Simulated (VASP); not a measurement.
A run of VASP 6.6.1:

The input INCAR:

```
  ALGO = Normal
  EDIFF = 1E-7
  EDIFFG = -0.08
  ENCUT = 500
  GGA = PE
  GGA_COMPAT = F
  IBRION = 2
  ISIF = 3
  ISMEAR = 0
  LASPH = T
  LCHARG = F
  LREAL = F
  LWAVE = F
  NELM = 120
  NELMIN = 4
  NSW = 36
  PREC = Accurate
  SIGMA = 0.15
```

The input KPOINTS:

```
k-points
0
Gamma
  2 2 3
```

File POSCAR:

```
KH2Cl3
1.0
    6.4170301100      0.0000000000      0.0000000000
   -3.2085150500      5.5573110900      0.0000000000
    0.0000000000      0.0000000000      3.6721038500
K H Cl
1 2 3
Direct
    0.0000000000      0.0000000000      0.0000000000
    0.3333333300      0.6666666700      0.0000000000
    0.6666666700      0.3333333300      0.0000000000
    0.5000000000      0.0000000000      0.5000000000
    0.5000000000      0.5000000000      0.5000000000
    0.0000000000      0.5000000000      0.5000000000
```

Potentials or basis: VASP PAW PBE potentials, release 64 (K_sv, H, Cl).

Run with:

```console
$ cat potpaw_PBE.64/K_sv/POTCAR potpaw_PBE.64/H/POTCAR potpaw_PBE.64/Cl/POTCAR > POTCAR
$ mpirun -np 1 vasp_std > vasp.out
```

Hardware: 1 thread of AMD EPYC 7R43 64-Core Processor (Zen 3) (shared host).

Q: How long does it take, and how much memory?

A: It took 60 s on 1 thread of AMD EPYC 7R43 64-Core Processor (Zen 3), on a shared host, peak memory 0.21 GiB. Counts: scf iterations 48, k points 4, ion steps 4.
